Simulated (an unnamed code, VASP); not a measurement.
# Two plane-wave programs on NbAs

```
Nb As
1.0
     3.42981    0.00000    0.00000
    -1.71491    2.97030    0.00000
     0.00000    0.00000    3.48307
Nb As
1 1
Direct
  0.66667 0.33333 0.50000
  0.33333 0.66667 0.00000
```

Change from the starting cell: the structure that the rattled zinc blende type (F-43m, No. 216) fell into.

Alike in both runs: task relaxation of cell and atoms; functional PBE; k mesh 18 × 18 × 16; occupations gaussian, width 0.1 eV; no spin polarisation.

|  | VASP | unnamed code |
| --- | --- | --- |
| version | VASP 6.6.1 | unnamed code |
| potentials or method | VASP PAW PBE potentials, release 64 (Nb_sv, As) | scalar-relativistic, plane waves, PAW |
| plane-wave cutoff (eV) | 600 | 420 |
| valence electrons in the cell | 18 | 28 |

```csv
,VASP,unnamed code,unnamed code less VASP
"gap on the k mesh at the Fermi level, each at its own relaxed structure (eV)",none,none,-
relaxed volume (Å³/atom),17.71,17.71,0.000
relaxed length of the cell vector where the two differ most in proportion (Å),3.489,3.489,-0.0007
```

A gap of «none» marks a metal or a gap that the smearing closes. VASP's potentials hold 18 valence electrons a cell and the unnamed code's 28, so a difference there can come from the potentials and not from the codes.

Time and hardware:

- unnamed code: 35 s of wall time on 1 thread of an Intel Xeon 6975P-C (Granite Rapids), started by `dft run input.yaml --threads 1 --pin off --max-ram 2560MiB --backend cpu --events-out ev --progress --plain --runs-dir out`.

Each time is that of a single run on a host shared with other jobs, which can slow it. The unnamed code's time covers its whole relaxation, of 4 steps. The unnamed code was a development build.
